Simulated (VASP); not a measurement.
# SiMo3 (Pm-3n) in VASP: a series of runs, part 2 of 2

VASP 6.6.1. The steps go on from the part before.

## 3. Single point, PBE

This run uses another cell than the first one, of 14.61 Å³/atom.

Contents of INCAR:

```
SYSTEM = SiMo3
ALGO = Normal
EDIFF = 1E-6
ENCUT = 500
GGA = PE
GGA_COMPAT = .False.
ISIF = 2
ISMEAR = 0
LASPH = .True.
LCHARG = .False.
LREAL = .False.
LWAVE = .False.
NBANDS = 56
NELM = 120
PREC = Accurate
SIGMA = 0.1
```

Contents of KPOINTS:

```
k-points
0
Gamma
  4 4 4
  0 0 0
```

Contents of POSCAR:

```
SiMo3
1.0
    4.8890000000      0.0000000000      0.0000000000
    0.0000000000      4.8890000000      0.0000000000
    0.0000000000      0.0000000000      4.8890000000
Si Mo
2 6
Direct
    0.0000000000      0.0000000000      0.0000000000
    0.5000000000      0.5000000000      0.5000000000
    0.2500000000      0.0000000000      0.5000000000
    0.5000000000      0.7500000000      0.0000000000
    0.7500000000      0.0000000000      0.5000000000
    0.5000000000      0.2500000000      0.0000000000
    0.0000000000      0.5000000000      0.7500000000
    0.0000000000      0.5000000000      0.2500000000
```

Potentials or basis: VASP PAW PBE potentials, release 64 (Si, Mo_sv).

Started as:

```
$ cat potpaw_PBE.64/Si/POTCAR potpaw_PBE.64/Mo_sv/POTCAR > POTCAR
$ mpirun -np 1 vasp_std > vasp.out
```

OUTCAR:

```text
SYSTEM = SiMo3
   EDIFF = 1E-6
   ENCUT = 500
   GGA = PE
   ISIF = 2
   ISMEAR = 0
   LASPH = .True.
   LREAL = .False.
   NELM = 120
   PREC = Accurate

 ion  position               nearest neighbor table
   1  0.000  0.000  0.000-   3 2.73   4 2.73   5 2.73   6 2.73   7 2.73   8 2.73   3 2.73   5 2.73
                             7 2.73   8 2.73   4 2.73   6 2.73
   2  0.500  0.500  0.500-   3 2.73   4 2.73   5 2.73   6 2.73   7 2.73   8 2.73   4 2.73   6 2.73
                             3 2.73   5 2.73   7 2.73   8 2.73
   3  0.250  0.000  0.500-   5 2.44   5 2.44   1 2.73   1 2.73   2 2.73   2 2.73   8 2.99   4 2.99
                             4 2.99   6 2.99   6 2.99   7 2.99   8 2.99   7 2.99
   4  0.500  0.750  0.000-   6 2.44   6 2.44   1 2.73   2 2.73   2 2.73   1 2.73   8 2.99   5 2.99
                             3 2.99   5 2.99   3 2.99   7 2.99   7 2.99   8 2.99
   5  0.750  0.000  0.500-   3 2.44   3 2.44   1 2.73   1 2.73   2 2.73   2 2.73   8 2.99   4 2.99
                             4 2.99   6 2.99   6 2.99   7 2.99   8 2.99   7 2.99
   6  0.500  0.250  0.000-   4 2.44   4 2.44   1 2.73   2 2.73   2 2.73   1 2.73   8 2.99   3 2.99
                             3 2.99   5 2.99   5 2.99   7 2.99   7 2.99   8 2.99
   7  0.000  0.500  0.750-   8 2.44   8 2.44   1 2.73   2 2.73   1 2.73   2 2.73   3 2.99   4 2.99
                             5 2.99   3 2.99   5 2.99   6 2.99   4 2.99   6 2.99
   8  0.000  0.500  0.250-   7 2.44   7 2.44   1 2.73   2 2.73   1 2.73   2 2.73   3 2.99   4 2.99
                             5 2.99   3 2.99   5 2.99   6 2.99   4 2.99   6 2.99

  LATTYP: Found a simple cubic cell.
 ALAT       =     4.8890000000

  Lattice vectors:

 A1 = (   4.8890000000,   0.0000000000,   0.0000000000)
 A2 = (   0.0000000000,   4.8890000000,   0.0000000000)
 A3 = (   0.0000000000,   0.0000000000,   4.8890000000)

Analysis of symmetry for initial positions (statically):
=====================================================================
 Subroutine PRICEL returns:
 Original cell was already a primitive cell.

 Routine SETGRP: Setting up the symmetry group for a
 simple cubic supercell.

 Subroutine GETGRP returns: Found 48 space group operations
 (whereof 24 operations were pure point group operations)
 out of a pool of 48 trial point group operations.

The static configuration has the point symmetry T_h .
 The point group associated with its full space group is O_h .

Analysis of symmetry for dynamics (positions and initial velocities):
=====================================================================
 Subroutine PRICEL returns:
 Original cell was already a primitive cell.

 Routine SETGRP: Setting up the symmetry group for a
 simple cubic supercell.

 Subroutine GETGRP returns: Found 48 space group operations
 (whereof 24 operations were pure point group operations)
 out of a pool of 48 trial point group operations.

The dynamic configuration has the point symmetry T_h .
 The point group associated with its full space group is O_h .

 Subroutine INISYM returns: Found 48 space group operations
 (whereof 24 operations are pure point group operations),
 and found     1 'primitive' translations

----------------------------------------------------------------------------------------

                                     Primitive cell

  volume of cell :     116.8584

  direct lattice vectors                    reciprocal lattice vectors
     4.889000000  0.000000000  0.000000000     0.204540806  0.000000000  0.000000000
     0.000000000  4.889000000  0.000000000     0.000000000  0.204540806  0.000000000
[... 66 lines left out ...]
   total plane-waves  NPLWV =  46656
   dimension x,y,z NGX =    36 NGY =   36 NGZ =   36
   dimension x,y,z NGXF=    72 NGYF=   72 NGZF=   72
   ions per type =               2   6
   NGX,Y,Z   is equivalent  to a cutoff of  12.24, 12.24, 12.24 a.u.
   NGXF,Y,Z  is equivalent  to a cutoff of  24.48, 24.48, 24.48 a.u.
 SYSTEM =  SiMo3
   PREC   = accura    normal or accurate (medium, high low for compatibility)
   ISTART =      0    job   : 0-new  1-cont  2-samecut
   ICHARG =      2    charge: 1-file 2-atom 10-const
   ISPIN  =      1    spin polarized calculation?
   LNONCOLLINEAR =      F non collinear calculations
   LSORBIT =      F    spin-orbit coupling
   LASPH  =      T    aspherical Exc in radial PAW
   ENCUT  =  500.0 eV  36.75 Ry    6.06 a.u.   8.91  8.91  8.91*2*pi/ulx,y,z
   NELM   =    120;   NELMIN=  2; NELMDL= -5     # of ELM steps
   EDIFF  = 0.1E-05   stopping-criterion for ELM
   LREAL  =      F    real-space projection
   EDIFFG = 0.1E-04   stopping-criterion for IOM
   NSW    =      0    number of steps for IOM
   IBRION =     -1    ionic relax: 0-MD 1-quasi-New 2-CG
   NFREE  =      0    steps in history (QN), initial steepest desc. (CG)
   ISIF   =      2    stress and relaxation
   ISYM   =      2    0-nonsym 1-usesym 2-fastsym
   POTIM  = 0.5000    time-step for ionic-motion
   TEBEG  =    0.0;   TEEND  =   0.0 temperature during run
   PSTRESS=    0.0 pullay stress
   NELECT =      92.0000    total number of electrons
   NUPDOWN=      -1.0000    fix difference up-down
   EMIN   =  10.00;   EMAX   =-10.00  energy-range for DOS
   EFERMI =   0.00;   METHOD = LEGACY
   ISMEAR =     0;   SIGMA  =   0.10  broadening in eV -4-tet -1-fermi 0-gaus
   EFERMI_NEDOS =   21; number of points for ismear=-14 and -15
   IALGO  =     38    algorithm
   IMIX   =      4    mixing-type and parameters
     AMIX     =   0.40;   BMIX     =  1.00
     AMIX_MAG =   1.60;   BMIX_MAG =  1.00
  volume/ion in A,a.u.               =      14.61        98.57
  Fermi-wavevector in a.u.,A,eV,Ry     =   1.511648  2.856601 31.090405  2.285080
  Thomas-Fermi vector in A             =   2.621677
   LORBIT       =      0    0 simple, 1 ext, 2 COOP (PROOUT), +10 PAW based schemes
   GGA     = PE    functional components
   LHFCALC =     F    Hartree Fock is set to
   AEXX    =    0.0000 exact exchange contribution
   IVDW    =     0    specifies the selected vdW correction
   LEPSILON=     F    determine dielectric tensor
   LRPA    =     F    only Hartree local field effects (RPA)
 non-spin polarized calculation
 Gauss-broadening in eV      SIGMA  =   0.10
  energy-cutoff  :      500.00
  volume of cell :      116.86
 maximum number of plane-waves:      3016
 NGX is ok and might be reduce to    36

 number of electron      91.9999979 magnetization

 Free energy of the ion-electron system (eV)
  ---------------------------------------------------
  ext. energy  EPLUGINS =         0.00000000
  ---------------------------------------------------
  free energy    TOTEN  =       -78.86071080 eV

  energy without entropy =      -78.83111727  energy(sigma->0) =      -78.84591403

 E-fermi :  12.7129     XC(G=0): -13.1133

 val. band max:       12.6688568609   @ k =   0.5000   0.5000   0.0000
 cond. band min:      12.7572278553   @ k =   0.5000   0.2500   0.0000
 fundamental gap:      0.0883709944
 Fermi energy:        12.7129264030

 k-point     1 :       0.0000    0.0000    0.0000
  band No.  band energies     occupation
      1     -48.5124      2.00000
      2     -48.3968      2.00000
      3     -48.3968      2.00000
      4     -48.0674      2.00000
      5     -48.0674      2.00000
      6     -48.0674      2.00000
[... 579 lines left out ...]
     55      14.9996      0.00000
     56      14.9996      0.00000

------------------------ aborting loop because EDIFF is reached ----------------------------------------

  FORCE on cell =-STRESS in cart. coord.  units (eV):
  Direction    XX          YY          ZZ          XY          YZ          ZX
  --------------------------------------------------------------------------------------
  -------------------------------------------------------------------------------------
  Total        3.0154835      3.0154835      3.0154835      0.0000000      0.0000000      0.0000000
  in kB       41.3435181     41.3435181     41.3435181      0.0000000      0.0000000      0.0000000
  external PRESSURE =      41.3435181 kB  Pullay stress =       0.0000000 kB

 VOLUME and BASIS-vectors are now :
 -----------------------------------------------------------------------------
  energy-cutoff  :      500.00
  volume of cell :      116.86
      direct lattice vectors                 reciprocal lattice vectors
     4.889000000  0.000000000  0.000000000     0.204540806  0.000000000  0.000000000
     0.000000000  4.889000000  0.000000000     0.000000000  0.204540806  0.000000000
     0.000000000  0.000000000  4.889000000     0.000000000  0.000000000  0.204540806

 POSITION                                       TOTAL-FORCE (eV/Angst)
 -----------------------------------------------------------------------------------
      0.00000      0.00000      0.00000        -0.000000     -0.000000     -0.000000
      2.44450      2.44450      2.44450        -0.000000     -0.000000     -0.000000
      1.22225      0.00000      2.44450         0.000000     -0.000000     -0.000000
      2.44450      3.66675      0.00000         0.000000      0.000000     -0.000000
      3.66675      0.00000      2.44450        -0.000000      0.000000      0.000000
      2.44450      1.22225      0.00000        -0.000000     -0.000000      0.000000
      0.00000      2.44450      3.66675        -0.000000     -0.000000     -0.000000
      0.00000      2.44450      1.22225         0.000000     -0.000000     -0.000000
 -----------------------------------------------------------------------------------
    total drift:                                0.000000      0.000000     -0.000000

  FREE ENERGIE OF THE ION-ELECTRON SYSTEM (eV)
  ---------------------------------------------------
  free  energy   TOTEN  =       -78.8607107962 eV

  energy  without entropy=      -78.8311172650  energy(sigma->0) =      -78.84591403
```

It took 75 s on 1 thread of Intel Xeon 8481C, shared host; peak memory 0.22 GiB.

Results:

```
Free energy            : -78.8607 eV
Pressure               : 4.1 GPa
Band gap on the k mesh : zero (bands 46 and 47 overlap by 2.43 eV)
```

Levels at points of the mesh, in eV from the Fermi level:
| k point | band 41 | band 42 | band 43 | band 44 | band 45 | band 46 | band 47 | band 48 | band 49 | band 50 |
| --- | --- | --- | --- | --- | --- | --- | --- | --- | --- | --- |
| (0.00, 0.00, 0.00) | -2.13 | -2.13 | -1.52 | -1.52 | 1.29 | 1.29 | 1.29 | 2.10 | 2.40 | 2.40 |
| (0.50, 0.00, 0.00) | -2.41 | -2.41 | -1.65 | -1.65 | 0.31 | 0.31 | 0.98 | 0.98 | 1.55 | 1.55 |
| (0.50, 0.50, 0.00) | -1.19 | -1.19 | -1.07 | -0.81 | -0.81 | -0.72 | -0.66 | -0.44 | -0.04 | 0.30 |
| (0.50, 0.50, 0.50) | -1.69 | -1.69 | -1.14 | -1.14 | -1.14 | -1.14 | -1.14 | -1.14 | 1.31 | 1.31 |

Caveat: the cell stands under pressure.

The gap in the log of VASP goes by the Fermi energy; the results here count the filled bands.